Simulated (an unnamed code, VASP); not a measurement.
## HfBi2O2 in VASP and in the unnamed code

```
CELL_PARAMETERS angstrom
4.01992 0.00000 0.00000
-2.00996 3.48135 0.00000
0.00000 0.00000 8.15882
ATOMIC_POSITIONS crystal
Hf 0.33333 0.66667 0.50000
Bi 0.00000 0.00000 0.81425
Bi 0.00000 0.00000 0.18575
O 0.66667 0.33333 0.31537
O 0.66667 0.33333 0.68463
```

Alike in both runs: task relaxation of cell and atoms; functional PBE; k mesh 6 × 6 × 2; occupations gaussian, width 0.1 eV; no spin polarisation.

|  | VASP | unnamed code |
| --- | --- | --- |
| version | VASP 6.6.1 | unnamed code |
| potentials or method | VASP PAW PBE potentials, release 64 (Hf_pv, Bi_d, O) | scalar-relativistic, plane waves, PAW |
| plane-wave cutoff (eV) | 600 | 420 |
| valence electrons in the cell | 52 | 68 |

```tsv
	VASP	unnamed code	unnamed code less VASP
gap on the k mesh at the Fermi level, each at its own relaxed structure (eV)	none	none	-
relaxed volume (Å³/atom)	20.00	21.11	+1.109
relaxed length of the cell vector where the two differ most in proportion (Å)	11.006	11.540	+0.5335
```

A gap of «none» marks a metal or a gap that the smearing closes. One of these differences is far larger than is usual between the two programs; its cause wasn't traced. VASP's potentials hold 52 valence electrons a cell and the unnamed code's 68, so a difference there can come from the potentials and not from the codes.

The k mesh is coarse, so the values compare programs but aren't converged. Spin-orbit coupling is off throughout.

Run times:

- unnamed code: 71 s of wall time on 1 thread of an Intel Xeon 6975P-C (Granite Rapids), started by `dft run input.yaml --threads 1 --pin off --max-ram 2560MiB --backend cpu --events-out ev --progress --plain --runs-dir out`.

Each run was timed once on a shared host, so it is rough. The unnamed code's time covers its whole relaxation, of 21 steps. The unnamed code was a development build.
